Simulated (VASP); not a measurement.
# Al5N (P-62m) in VASP: relaxation of cell and atoms with PBE

Aim: the relaxation of cell and atoms of Al5N with PBE.

All numbers are computed with VASP 6.6.1; they aren't measurements. Logs are shortened: lines on timing, memory, paths and dates and some standing lists are left out, and cuts for length are marked.

## (1) The cell of the first run

Symmetry: P-62m, No. 189, hexagonal system. Conventional cell: a = 4.844 Å, b = 4.844 Å, c = 4.340 Å, α = 90.00°, β = 90.00°, γ = 120.00°. Al (site symmetry m2m) has 10 Al at 2.65 to 2.87 Å and 2 N at 2.66 Å within 3.5 Å. Al (site symmetry -6) has 9 Al at 2.73 to 2.80 Å and 3 N at 2.80 Å within 3.6 Å. Within 3.5 Å of N (site symmetry -62m) lie 12 Al at 2.66 to 2.80 Å.

The cell was generated, and may not be a known phase.

## (2) Relaxation of cell and atoms, PBE

Input file INCAR:

```
SYSTEM = Al5N
PREC = Accurate ; ENCUT = 600
EDIFF = 1E-7 ; ISMEAR = 0
SIGMA = 0.1 ; LREAL = .FALSE.
LASPH = .TRUE. ; NELM = 60
ALGO = Normal ; ISIF = 3
LWAVE = .FALSE. ; LCHARG = .FALSE.
GGA = PE ; IBRION = 2
NSW = 100 ; EDIFFG = -0.01
```

Input file KPOINTS:

```
regular mesh
0
G
  12 12 10
  0 0 0
```

Input file POSCAR:

```
Al5N
1.0
    4.8443048200      0.0000000000      0.0000000000
   -2.4221524100      4.1952910378      0.0000000000
    0.0000000000      0.0000000000      4.3395196179
Al N
5 1
Direct
    0.3162088888      0.0000000000      0.0000000000
    0.0000000000      0.3162088888      0.0000000000
    0.6837911112      0.6837911112      0.0000000000
    0.3333333333      0.6666666667      0.5000000000
    0.6666666667      0.3333333333      0.5000000000
    0.0000000000      0.0000000000      0.5000000000
```

Potentials or basis: VASP PAW PBE potentials, release 64 (Al, N).

Launch:

```bash
$ cat potpaw_PBE.64/Al/POTCAR potpaw_PBE.64/N/POTCAR > POTCAR
$ mpirun -np 1 vasp_std > vasp.out
```

OUTCAR:

```text
SYSTEM = Al5N
   PREC = Accurate
   ENCUT = 600
   EDIFF = 1E-7
   ISMEAR = 0
   LREAL = .FALSE.
   LASPH = .TRUE.
   NELM = 60
   ISIF = 3
   GGA = PE
   IBRION = 2
   NSW = 100
   EDIFFG = -0.01

 ion  position               nearest neighbor table
   1  0.316  0.000  0.000-   2 2.65   3 2.65   4 2.73   4 2.73   5 2.73   5 2.73   3 2.87   2 2.87
                             2 2.87   3 2.87
   2  0.000  0.316  0.000-   1 2.65   3 2.65   5 2.73   5 2.73   4 2.73   4 2.73   1 2.87   3 2.87
                             3 2.87   1 2.87
   3  0.684  0.684  0.000-   1 2.65   2 2.65   4 2.73   4 2.73   5 2.73   5 2.73   1 2.87   2 2.87
                             2 2.87   1 2.87
   4  0.333  0.667  0.500-   1 2.73   1 2.73   2 2.73   2 2.73   3 2.73   3 2.73   5 2.80   5 2.80
                             5 2.80
   5  0.667  0.333  0.500-   2 2.73   2 2.73   1 2.73   1 2.73   3 2.73   3 2.73   4 2.80   4 2.80
                             4 2.80
   6  0.000  0.000  0.500-

  LATTYP: Found a hexagonal cell.
 ALAT       =     4.8443048200
 C/A-ratio  =     0.8957982165

  Lattice vectors:

 A1 = (   4.8443048200,   0.0000000000,   0.0000000000)
 A2 = (  -2.4221524100,   4.1952910378,   0.0000000000)
 A3 = (   0.0000000000,   0.0000000000,   4.3395196179)

Analysis of symmetry for initial positions (statically):
=====================================================================
 Subroutine PRICEL returns:
 Original cell was already a primitive cell.

 Routine SETGRP: Setting up the symmetry group for a
 hexagonal supercell.

 Subroutine GETGRP returns: Found 12 space group operations
 (whereof 12 operations were pure point group operations)
 out of a pool of 24 trial point group operations.

The static configuration has the point symmetry D_3h.

Analysis of symmetry for dynamics (positions and initial velocities):
=====================================================================
 Subroutine PRICEL returns:
 Original cell was already a primitive cell.

 Routine SETGRP: Setting up the symmetry group for a
 hexagonal supercell.

 Subroutine GETGRP returns: Found 12 space group operations
 (whereof 12 operations were pure point group operations)
 out of a pool of 24 trial point group operations.

The dynamic configuration has the point symmetry D_3h.

 Subroutine INISYM returns: Found 12 space group operations
 (whereof 12 operations are pure point group operations),
 and found     1 'primitive' translations

----------------------------------------------------------------------------------------

[... 140 lines left out ...]
--------------------------------------- Ionic step        1  -------------------------------------------

 number of electron      19.9999999 magnetization

 Free energy of the ion-electron system (eV)
  ---------------------------------------------------
  ext. energy  EPLUGINS =         0.00000000
  ---------------------------------------------------
  free energy    TOTEN  =       -23.91595706 eV

  energy without entropy =      -23.90388069  energy(sigma->0) =      -23.90991888

------------------------ aborting loop because EDIFF is reached ----------------------------------------

  FORCE on cell =-STRESS in cart. coord.  units (eV):
  Direction    XX          YY          ZZ          XY          YZ          ZX
  --------------------------------------------------------------------------------------
  -------------------------------------------------------------------------------------
  Total        0.0584236      0.0584236     -0.1891901     -0.0000000      0.0000000     -0.0000000
  in kB        1.0613619      1.0613619     -3.4369546     -0.0000000      0.0000000     -0.0000000
  external PRESSURE =      -0.4380769 kB  Pullay stress =       0.0000000 kB
[... 101 lines left out ...]
  FREE ENERGIE OF THE ION-ELECTRON SYSTEM (eV)
  ---------------------------------------------------
  free  energy   TOTEN  =       -23.9167375798 eV

  energy  without entropy=      -23.9045853101  energy(sigma->0) =      -23.91066144

[... ionic steps 4 to 14 ...]

--------------------------------------- Ionic step       15  -------------------------------------------

 number of electron      20.0000001 magnetization

------------------------ aborting loop because EDIFF is reached ----------------------------------------
[... 75 lines left out ...]
--------------------------------------- Ionic step       17  -------------------------------------------

 number of electron      20.0000001 magnetization

 Free energy of the ion-electron system (eV)
  ---------------------------------------------------
  ext. energy  EPLUGINS =         0.00000000
  ---------------------------------------------------
  free energy    TOTEN  =       -23.92714867 eV

  energy without entropy =      -23.91572791  energy(sigma->0) =      -23.92143829

 E-fermi :   7.6865     XC(G=0): -10.3933

 val. band max:        7.6809680211   @ k =   0.1667   0.1667   0.5000
 cond. band min:       7.6865248739   @ k =   0.3333   0.0000   0.3000
 fundamental gap:      0.0055568528
 Fermi energy:         7.6864867211

 k-point     1 :       0.0000    0.0000    0.0000
  band No.  band energies     occupation
      1      -6.2969      2.00000
      2      -1.5157      2.00000
      3       3.2964      2.00000
      4       3.3717      2.00000
      5       3.3717      2.00000
      6       4.0168      2.00000
      7       4.3300      2.00000
      8       4.3300      2.00000
      9       4.7420      2.00000
     10       7.1645      2.00000
     11       8.5548      0.00000
     12       9.3208      0.00000
     13       9.3208      0.00000
     14      10.8638      0.00000
[... 377 lines left out ...]
      1      -6.0416      2.00000
      2      -1.5558      2.00000
      3       0.8409      2.00000
      4       2.3086      2.00000
      5       2.9215      2.00000
      6       4.6611      2.00000
      7       5.1932      2.00000
      8       6.3486      2.00000
      9       6.6258      2.00000
     10       7.5776      1.87634
     11       7.9833      0.00003
     12       8.7073      0.00000
     13       9.0982      0.00000
     14      10.5808      0.00000

 [... further k-points ...]

------------------------ aborting loop because EDIFF is reached ----------------------------------------

  FORCE on cell =-STRESS in cart. coord.  units (eV):
  Direction    XX          YY          ZZ          XY          YZ          ZX
  --------------------------------------------------------------------------------------
  -------------------------------------------------------------------------------------
  Total       -0.0489989     -0.0489989     -0.0079216      0.0000000     -0.0000000      0.0000000
  in kB       -0.8805283     -0.8805283     -0.1423535      0.0000000     -0.0000000      0.0000000
  external PRESSURE =      -0.6344700 kB  Pullay stress =       0.0000000 kB
[... 21 lines left out ...]
  FREE ENERGIE OF THE ION-ELECTRON SYSTEM (eV)
  ---------------------------------------------------
  free  energy   TOTEN  =       -23.9271486731 eV

  energy  without entropy=      -23.9157279059  energy(sigma->0) =      -23.92143829

 reached required accuracy - stopping structural energy minimisation
```

OSZICAR:

```text
N       E                     dE             d eps       ncg     rms          rms(c)
DAV:   1     0.431587587444E+02    0.43159E+02   -0.86248E+03  3192   0.133E+03
DAV:   2    -0.189831123809E+02   -0.62142E+02   -0.60142E+02  4022   0.174E+02
DAV:   3    -0.248263045010E+02   -0.58432E+01   -0.57122E+01  4482   0.519E+01
[... 150 lines left out ...]
DAV:   3    -0.239271516914E+02    0.18744E-03   -0.93962E-04  4794   0.179E-01    0.152E-02
DAV:   4    -0.239271500373E+02    0.16542E-05   -0.50094E-05  3484   0.569E-02    0.743E-03
DAV:   5    -0.239271488903E+02    0.11470E-05   -0.40071E-06  4064   0.151E-02    0.252E-03
DAV:   6    -0.239271487325E+02    0.15780E-06   -0.40860E-07  3264   0.503E-03    0.149E-03
DAV:   7    -0.239271486731E+02    0.59339E-07   -0.49466E-08  1644   0.161E-03
  17 F= -.23927149E+02 E0= -.23921438E+02  d E =-.427889E-03
```

CONTCAR:

```text
Al5N
   1.00000000000000
     4.9697545434587891   -0.0000000000000000   -0.0000000000000000
    -2.4848772717293945    4.3039336852134022    0.0000000000000000
     0.0000000000000001    0.0000000000000000    4.1682407838222693
  Al              N
     5     1
Direct
     0.3099800317340747    0.0000000000000000    0.0000000000000000
     0.0000000000000000    0.3099800317340748    0.0000000000000000
     0.6900199682659250    0.6900199682659250    0.0000000000000000
     0.3333333332999970    0.6666666667000030    0.5000000000000000
     0.6666666667000030    0.3333333332999970    0.5000000000000000
     0.0000000000000000    0.0000000000000000    0.5000000000000000

  0.00000000E+00  0.00000000E+00  0.00000000E+00
  0.00000000E+00  0.00000000E+00  0.00000000E+00
  0.00000000E+00  0.00000000E+00  0.00000000E+00
  0.00000000E+00  0.00000000E+00  0.00000000E+00
  0.00000000E+00  0.00000000E+00  0.00000000E+00
  0.00000000E+00  0.00000000E+00  0.00000000E+00
```

Run time: 11 min. Hardware: 1 thread of Intel Xeon 6975P-C (Granite Rapids), shared host; peak memory 0.33 GiB.

Results:

```
Free energy                           : -23.9271 eV
Relaxed volume                        : 14.86 Å³/atom
Relaxed cell                          : a = 4.970 Å, b = 4.970 Å, c = 4.168 Å, α = 90.00°, β = 90.00°, γ = 120.00°
Space group after relaxing (to 0.1 Å) : P-62m (No. 189)
Energy gained by relaxing             : 1.9 meV/atom
Ionic steps                           : 17
Pressure after relaxing               : -0.1 GPa
```

Step by step:
```tsv
step	energy change (eV)	largest force (eV/Å)	pressure (GPa)	volume (Å³)
1	0.0000	0.0302	-0.04	88.19
2	-0.0004	0.0070	0.02	88.14
3	-0.0008	0.0370	0.14	88.04
4	-0.0011	0.0438	0.09	88.11
5	-0.0021	0.0670	-0.03	88.29
6	-0.0035	0.1243	-0.24	88.64
7	-0.0036	0.1552	-0.32	88.81
8	-0.0037	0.1571	-0.32	88.82
9	-0.0041	0.1633	-0.32	88.86
10	-0.0047	0.1765	-0.31	88.94
11	-0.0052	0.2047	-0.28	89.10
12	-0.0065	0.1846	-0.22	89.07
13	-0.0094	0.1225	-0.02	88.97
14	-0.0105	0.0042	0.40	88.78
15	-0.0108	0.0337	0.26	88.84
16	-0.0111	0.0185	0.11	88.99
17	-0.0112	0.0016	-0.06	89.16
```

Final structure:
```yaml
crystal:
  lattice:
    - [4.96975, 0.00000, 0.00000]
    - [-2.48488, 4.30393, 0.00000]
    - [0.00000, 0.00000, 4.16824]
  atoms:
    - { symbol: Al, position: [0.30998, 0.00000, 0.00000] }
    - { symbol: Al, position: [0.00000, 0.30998, 0.00000] }
    - { symbol: Al, position: [0.69002, 0.69002, 0.00000] }
    - { symbol: Al, position: [0.33333, 0.66667, 0.50000] }
    - { symbol: Al, position: [0.66667, 0.33333, 0.50000] }
    - { symbol: N, position: [0.00000, 0.00000, 0.50000] }
```

Levels at points of the mesh, in eV from the Fermi level:
| k point | band 6 | band 7 | band 8 | band 9 | band 10 | band 11 | band 12 | band 13 | band 14 |
| --- | --- | --- | --- | --- | --- | --- | --- | --- | --- |
| (0.00, 0.00, 0.00) | -3.67 | -3.36 | -3.36 | -2.94 | -0.52 | 0.87 | 1.63 | 1.63 | 3.18 |
| (0.50, 0.00, 0.00) | -3.60 | -1.98 | -1.63 | -0.52 | 0.36 | 0.39 | 0.77 | 2.58 | 2.62 |
| (0.00, 0.00, 0.50) | -3.44 | -2.30 | -1.44 | -1.44 | -1.44 | -1.44 | -0.77 | -0.65 | -0.65 |
| (0.50, 0.00, 0.50) | -4.34 | -4.24 | -2.97 | -0.38 | 0.65 | 1.11 | 1.58 | 3.62 | 3.86 |

Caveat: the highest band is partly filled, so the run has too few bands.
